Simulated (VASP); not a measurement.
# Sn8ClO15 (a cell with a defect) in VASP: further runs, part 2 of 2

VASP 6.6.1. Earlier steps stand in the parts before.

**3. Single point, PBE**

INCAR

```
PREC = Accurate ; ENCUT = 520
EDIFF = 1E-6 ; ISMEAR = 0
SIGMA = 0.01 ; LREAL = False
LASPH = True ; NELM = 120
ALGO = Normal ; ISIF = 2
LWAVE = False ; LCHARG = False
GGA = PE ; NBANDS = 122
NELECT = 208.0 ; GGA_COMPAT = False
```

KPOINTS

```
Automatic mesh
0
Gamma
  1 1 1
  0.25 0.25 0.25
```

POSCAR

```
Sn8ClO15
1.0
    4.8274600300      4.8274600300      0.0000000000
   -4.8274600300      4.8274600300      0.0000000000
    0.0000000000      0.0000000000      6.4759066800
Sn O Cl
8 15 1
Direct
   -0.0184356412      0.5025004392      0.2325766827
    0.4991713857      0.0083057990      0.2495774072
   -0.0030553817      0.0009149073      0.0005232450
    0.4864271068      0.5013342500      0.0003276603
   -0.0198294682      0.5028139560      0.7684939593
    0.4999451769      0.0079754204      0.7513070864
   -0.0042156180     -0.0021383167      0.5006033918
    0.5425228278      0.5238560601      0.5001067319
    0.0141917802      0.8040771341      0.2496946088
    0.5295336849      0.3162111465      0.2525118307
   -0.0241312969      0.1943266700      0.2481037146
    0.4854521226      0.6986344205      0.2490890641
    0.3042362332      0.0235546741      0.0000331067
    0.7899601532      0.5260212039      0.0010062872
    0.1842411870      0.4855169279     -0.0003521468
    0.6908926198     -0.0120092262      0.0008028348
    0.0134903371      0.8040166469      0.7516029069
    0.5285554701      0.3157663879      0.7481671568
   -0.0272202920      0.1943142004      0.7530167348
    0.4879654529      0.6983193484      0.7515602388
    0.3037807910      0.0069130204      0.5007076256
    0.8294513737      0.5276720023      0.5004440095
    0.6908308065     -0.0175448261      0.5001147320
    0.2137060418      0.4163272252      0.5011814862
```

Potentials or basis: VASP PAW PBE potentials, release 64 (Sn_d, O, Cl).

Command:

```console
> cat potpaw_PBE.64/Sn_d/POTCAR potpaw_PBE.64/O/POTCAR potpaw_PBE.64/Cl/POTCAR > POTCAR
> mpirun -np 1 vasp_std > vasp.out
```

OUTCAR:

```text
PREC = Accurate
   ENCUT = 520
   EDIFF = 1E-6
   ISMEAR = 0
   LREAL = False
   LASPH = True
   NELM = 120
   ISIF = 2
   GGA = PE
   NELECT = 208.0

 ion  position               nearest neighbor table
   1  0.982  0.503  0.233-  14 2.00  22 2.03  15 2.05   9 2.07  11 2.11  24 2.43   5 3.01   8 3.47
                             5 3.47   4 3.70   3 3.72   3 3.74
   2  0.499  0.008  0.250-  16 2.08  23 2.09  13 2.10  21 2.10  10 2.11  12 2.12   6 3.23   6 3.25
                             8 3.70   4 3.73
   3  0.997  0.001  0.001-  11 2.08  19 2.08  16 2.09  17 2.10   9 2.10  13 2.10   7 3.24   7 3.24
                             5 3.72   1 3.72   1 3.74   5 3.74   6 3.76
   4  0.486  0.501  0.000-  15 2.07  14 2.08  10 2.09  18 2.09  20 2.10  12 2.10   8 3.26   8 3.27
                             5 3.69   1 3.70   2 3.73   6 3.74
   5  0.980  0.503  0.768-  14 1.99  22 2.03  15 2.05  17 2.07  19 2.11  24 2.43   1 3.01   8 3.46
                             1 3.47   4 3.69   3 3.72   3 3.74
   6  0.500  0.008  0.751-  16 2.08  23 2.09  13 2.10  21 2.10  18 2.11  20 2.12   2 3.23   2 3.25
                             8 3.70   4 3.74   7 3.75   3 3.76
[... 237 lines left out ...]
  band No.  band energies     occupation
      1     -15.5417      2.00000
      2     -15.3102      2.00000
      3     -14.9769      2.00000
      4     -14.8741      2.00000
      5     -14.8370      2.00000
      6     -14.7167      2.00000
[... 465 lines left out ...]
    115      13.4785      0.00000
    116      13.5213      0.00000
 [bands above 116 left out]

------------------------ aborting loop because EDIFF is reached ----------------------------------------

  FORCE on cell =-STRESS in cart. coord.  units (eV):
  Direction    XX          YY          ZZ          XY          YZ          ZX
  --------------------------------------------------------------------------------------
  -------------------------------------------------------------------------------------
  Total       -2.2585546      1.0066379      1.6399804     10.8482591      0.0254520      0.0085361
  in kB      -11.9887312      5.3433780      8.7052509     57.5841128      0.1351027      0.0453109
  external PRESSURE =       0.6866326 kB  Pullay stress =       0.0000000 kB

 VOLUME and BASIS-vectors are now :
 -----------------------------------------------------------------------------
  energy-cutoff  :      520.00
  volume of cell :      301.83
      direct lattice vectors                 reciprocal lattice vectors
     4.827460030  4.827460030  0.000000000     0.103574136  0.103574136  0.000000000
    -4.827460030  4.827460030  0.000000000    -0.103574136  0.103574136  0.000000000
     0.000000000  0.000000000  6.475906680     0.000000000  0.000000000  0.154418532

 POSITION                                       TOTAL-FORCE (eV/Angst)
 -----------------------------------------------------------------------------------
      2.31266      7.16426      1.50614        -0.004939      0.020899      0.034058
      2.36963      2.44983      1.61624         0.010150     -0.004146      0.000565
      4.80829      4.81713      0.00339         0.005084     -0.011808      0.001569
     -0.07196      4.76838      0.00212        -0.010054      0.009137     -0.009730
      2.30442      7.15905      4.97670         0.032342     -0.000679     -0.030149
      2.37496      2.45197      4.86539        -0.004445      0.007679     -0.006098
[... 16 lines left out ...]
     -1.40780      8.07772      3.23870         0.003267      0.003654     -0.004397
     -0.97815      3.04146      3.24560        -0.001729      0.003256     -0.002374
 -----------------------------------------------------------------------------------
    total drift:                                0.001292      0.000455      0.000353

  FREE ENERGIE OF THE ION-ELECTRON SYSTEM (eV)
  ---------------------------------------------------
  free  energy   TOTEN  =      -149.9158483387 eV

  energy  without entropy=     -149.9158483387  energy(sigma->0) =     -149.91584834
```

It took 6.9 min on 1 thread of Intel Xeon 8481C, shared host; peak memory 0.4 GiB.

Results:

| Item | Value |
| --- | --- |
| Free energy | -149.9158 eV |
| Largest force | 0.054 eV/Å |

Forces in eV/Å, atoms in the order of the input:
```
Sn  -0.005  0.021  0.034
Sn   0.010 -0.004  0.001
Sn   0.005 -0.012  0.002
Sn  -0.010  0.009 -0.010
Sn   0.032 -0.001 -0.030
Sn  -0.004  0.008 -0.006
Sn  -0.002 -0.009  0.002
Sn  -0.015 -0.039 -0.003
O    0.003 -0.016 -0.006
O    0.003 -0.042  0.027
O   -0.022 -0.002  0.000
O    0.009  0.000  0.000
O   -0.003 -0.007  0.009
O   -0.031 -0.032  0.013
O    0.030  0.029  0.035
O   -0.001  0.005  0.006
O   -0.008  0.011 -0.011
O    0.003  0.015 -0.021
O    0.017  0.042 -0.011
O   -0.037  0.000  0.013
O    0.001  0.006  0.004
O    0.024  0.010 -0.039
O    0.003  0.004 -0.004
Cl  -0.002  0.003 -0.002
```

Levels at points of the mesh, in eV from the Fermi level:
```tsv
k point	band 100	band 101	band 102	band 103	band 104	band 105	band 106	band 107	band 108	band 109
(0.25, 0.25, 0.25)	-0.55	-0.48	-0.40	-0.34	-0.19	2.77	4.18	4.38	4.58	4.97
```

Caveat: the cell carries a net charge on a neutralising background, which shifts energy and pressure; the cell is charged against a uniform background, so pressure and absolute levels hang on convention; spin-orbit coupling is left out, which moves the levels of the heavy elements.

**4. Single point, PBE, collinear spin**

INCAR

```
SYSTEM = Sn8ClO15
ALGO = Normal
EDIFF = 1E-6
ENCUT = 520
GGA = PE
GGA_COMPAT = .False.
ISIF = 2
ISMEAR = -1
ISPIN = 2
LASPH = .True.
LCHARG = .False.
LORBIT = 11
LREAL = .False.
LWAVE = .False.
MAGMOM = 0.02 0.02 0.02 0.03 0.02 0.02 0.03 0.02 0.02 0.03 0.03 0.02 0.02 0.03 0.02 0.02 0.02 0.03 0.02 0.02 0.02 0.02 0.03 0.04
NBANDS = 126
NELM = 200
NUPDOWN = 1.0
PREC = Accurate
SIGMA = 0.01
```

KPOINTS

```
k-points
0
Gamma
  1 1 1
  0 0 0
```

POSCAR

```
Sn8ClO15
1.0
    4.8274600320      4.8274600320      0.0000000000
   -4.8274600320      4.8274600320      0.0000000000
    0.0000000000      0.0000000000      6.4759066843
Sn O Cl
8 15 1
Direct
   -0.0201284691      0.4979043743      0.2325670704
    0.4994849432     -0.0081393164      0.2509262760
   -0.0027280066     -0.0008221157      0.0018102463
    0.4853789703      0.4996343170      0.0009631995
   -0.0211405842      0.4972139006      0.7703992082
    0.4997658680     -0.0077604271      0.7524865916
   -0.0039403980      0.0027131696      0.5017042520
    0.5431224017      0.4751266270      0.5004056194
   -0.0288183584      0.8050073038      0.2482352785
    0.4823254747      0.3005531740      0.2490888953
    0.0173375278      0.1966997581      0.2507837457
    0.5314517583      0.6848028732      0.2545995302
    0.3040283721     -0.0269513590      0.0011963001
    0.7866859760      0.4683613166      0.0012964018
    0.1845121781      0.5176823528      0.0015596125
    0.6914278866      0.0140615964      0.0022368008
   -0.0272104195      0.8051337528      0.7539052012
    0.4830544932      0.3011116813      0.7521073530
    0.0159123400      0.1964512400      0.7540399903
    0.5321082485      0.6853128223      0.7489358409
    0.3037274937     -0.0083102107      0.5012269476
    0.8301064673      0.4672132917      0.5010402608
    0.6915556526      0.0212239560      0.5020820442
    0.2145195140      0.5841847989      0.5030947305
```

Command:

```console
> cat potpaw_PBE.64/Sn_d/POTCAR potpaw_PBE.64/O/POTCAR potpaw_PBE.64/Cl/POTCAR > POTCAR
> mpirun -np 1 vasp_gam > vasp.out
```

Run time: 3.6 min. Hardware: 1 thread of Intel Xeon 8481C, shared host; peak memory 0.45 GiB.

It converged, with:

```
Free energy                                           : -140.3165 eV
Pressure                                              : 11.2 GPa
Largest force                                         : 0.258 eV/Å
Net moment                                            : 1.00 μB per cell
Site moments                                          : Sn +0.07, +0.06, +0.05 (each value once); O +0.02, +0.03, +0.01 (each value once); Cl +0.03 μB
Valence electrons inside the program's atomic spheres : Sn 12.38, 12.24, 12.25, 12.27, 12.22 (each value once); O 5.05, 5.04, 5.10, 5.07, 5.12 (each value once); Cl 5.25
```

Forces in eV/Å, atoms in the order of the input:
```
Sn   0.062  0.049 -0.005
Sn  -0.032 -0.023  0.054
Sn   0.041  0.027 -0.013
Sn   0.074  0.053 -0.002
Sn   0.041  0.111  0.009
Sn  -0.028 -0.042 -0.061
Sn   0.057  0.042  0.010
Sn  -0.103  0.068  0.046
O   -0.002 -0.049  0.077
O   -0.017 -0.069  0.105
O   -0.013  0.032 -0.041
O    0.015 -0.001 -0.087
O    0.010 -0.120  0.029
O   -0.055 -0.102  0.071
O   -0.082 -0.244 -0.020
O   -0.048  0.097 -0.032
O   -0.032 -0.085  0.018
O   -0.004 -0.103 -0.051
O    0.002  0.044 -0.058
O    0.042 -0.002  0.017
O   -0.037  0.005  0.030
O    0.199  0.102  0.016
O   -0.010  0.117 -0.043
Cl  -0.082  0.093 -0.069
```

Stress tensor (GPa, compression positive):
```
11.45  5.58 -0.05
 5.58  9.44 -0.20
-0.05 -0.20 12.57
```

Caveat: the k points lie up to 0.97 Å⁻¹ apart, too coarse for converged energies, forces and pressures; spin-orbit coupling is left out, which moves the levels of the heavy elements; the total moment is fixed, so each spin has its own Fermi level and the state may be an excited one.
